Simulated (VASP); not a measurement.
A run of VASP 6.6.1 is set up as follows.

File INCAR:

```
  PREC = Accurate
  ENCUT = 520
  EDIFF = 1E-6
  ISMEAR = 0
  SIGMA = 0.05
  LREAL = Auto
  LASPH = True
  NELM = 60
  ALGO = Normal
  ISIF = 2
  LWAVE = False
  LCHARG = False
  LDIPOL = True
  IDIPOL = 3
  DIPOL = 0.5 0.5 0.285
  GGA = PE
  IVDW = 12
  NBANDS = 112
  LUSENCCL = False
```

File KPOINTS:

```
Automatic mesh
0
Gamma
  4 4 1
```

Contents of POSCAR:

```
C41O
1.0
    7.2946484380      0.0000000000      0.0000000000
   -3.3317658956      7.8620301879      0.0000000000
    0.0000000000      0.0000000000     23.5809581711
C O
41 1
Direct
    0.2500899670      0.1666966556      0.1696283913
    0.2500899670      0.6666966556      0.1696283913
    0.7500899670      0.1666966556      0.1696283913
    0.7500899670      0.6666966556      0.1696283913
    0.2499100331      0.3333033444      0.1696283913
    0.2499100331      0.8333033444      0.1696283913
    0.7499100330      0.3333033444      0.1696283913
    0.7499100331      0.8333033444      0.1696283913
    0.2500899670      0.4166966557      0.2218942371
    0.2500899670      0.9166966557      0.2218942371
    0.7500899670      0.4166966557      0.2218942371
    0.7500899670      0.9166966557      0.2218942371
    0.2499100331      0.0833033444      0.2218942371
    0.2499100331      0.5833033444      0.2218942371
    0.7499100331      0.0833033444      0.2218942371
    0.7499100331      0.5833033444      0.2218942371
    0.2500106166      0.1676584830      0.2741412246
    0.2500106166      0.6676584830      0.2741412246
    0.7500106166      0.1676584830      0.2741412246
    0.7500106166      0.6676584830      0.2741412246
    0.2499893834      0.3323415170      0.2741412246
    0.2499893834      0.8323415170      0.2741412246
    0.7499893834      0.3323415170      0.2741412246
    0.7499893834      0.8323415170      0.2741412246
    0.2500643137      0.4183240206      0.3266192408
    0.2500643137      0.9183240206      0.3266192408
    0.7500643137      0.4183240206      0.3266192408
    0.7500643137      0.9183240206      0.3266192408
    0.2499356863      0.0816759794      0.3266192408
    0.2499356863      0.5816759794      0.3266192408
    0.7499356863      0.0816759794      0.3266192408
    0.7499356863      0.5816759794      0.3266192408
    0.2498811848      0.1772167637      0.3744953071
    0.2498811848      0.6772167637      0.3744953071
    0.7498811848      0.1772167637      0.3744953071
    0.7498811848      0.6772167637      0.3744953071
    0.2501188152      0.3227832363      0.3744953071
    0.2501188152      0.8227832363      0.3744953071
    0.7501188152      0.3227832363      0.3744953071
    0.7501188152      0.8227832363      0.3744953071
    0.2498811848      0.4272167637      0.5377626337
    0.2498811848      0.4272167637      0.4889944712
```

Potentials or basis: VASP PAW PBE potentials, release 64 (C, O).

Command:

```sh
$ cat potpaw_PBE.64/C/POTCAR potpaw_PBE.64/O/POTCAR > POTCAR
$ mpirun -np 1 vasp_std > vasp.out
```

Task: What does it give for the band gap on the k mesh?

Result: 0.01 eV (least direct gap 0.03 eV).

Task: Estimate the largest force.

Result: 6.699 eV/Å.

Task: Estimate the dispersion energy per atom.

Result: -0.113 eV.

Forces on the atoms (eV/Å):
```
C   -2.579  6.083  1.102
C   -2.576  6.077  1.103
C   -2.577  6.081  1.104
C   -2.578  6.081  1.104
C    2.579 -6.083  1.102
C    2.576 -6.076  1.102
C    2.577 -6.080  1.103
C    2.578 -6.081  1.104
C   -0.163  0.383 -1.153
C   -0.162  0.382 -1.158
C   -0.162  0.382 -1.156
C   -0.162  0.382 -1.157
C    0.160 -0.375 -1.157
C    0.163 -0.383 -1.156
C    0.162 -0.382 -1.156
C    0.163 -0.382 -1.157
C    0.011 -0.025  0.007
C    0.000  0.001  0.014
C    0.002 -0.004  0.017
C    0.003 -0.005  0.017
C    0.001 -0.003  0.012
C   -0.001  0.002  0.019
C   -0.003  0.005  0.017
C   -0.002  0.005  0.017
C   -0.008  0.046  0.056
C   -0.001  0.027 -0.010
C    0.000  0.026 -0.014
C   -0.001  0.027 -0.013
C   -0.024  0.030 -0.025
C    0.004 -0.033  0.000
C    0.001 -0.027 -0.013
C    0.000 -0.026 -0.014
C    0.030 -0.067  0.106
C    0.012 -0.025  0.016
C    0.038 -0.080  0.052
C    0.036 -0.083  0.056
C    0.033 -0.082 -0.208
C   -0.021  0.047  0.057
C   -0.036  0.083  0.056
C   -0.036  0.081  0.051
C   -0.001 -0.012 -0.701
O   -0.036  0.083  0.854
```

The PBE+D3(BJ) single point behind this (42 atoms in its input) took 3.2 min (wall time) on one NVIDIA H100 GPU, with one MPI rank of AMD EPYC 7R13 (Zen 3). The host and GPU were shared with other jobs, which can slow a run.
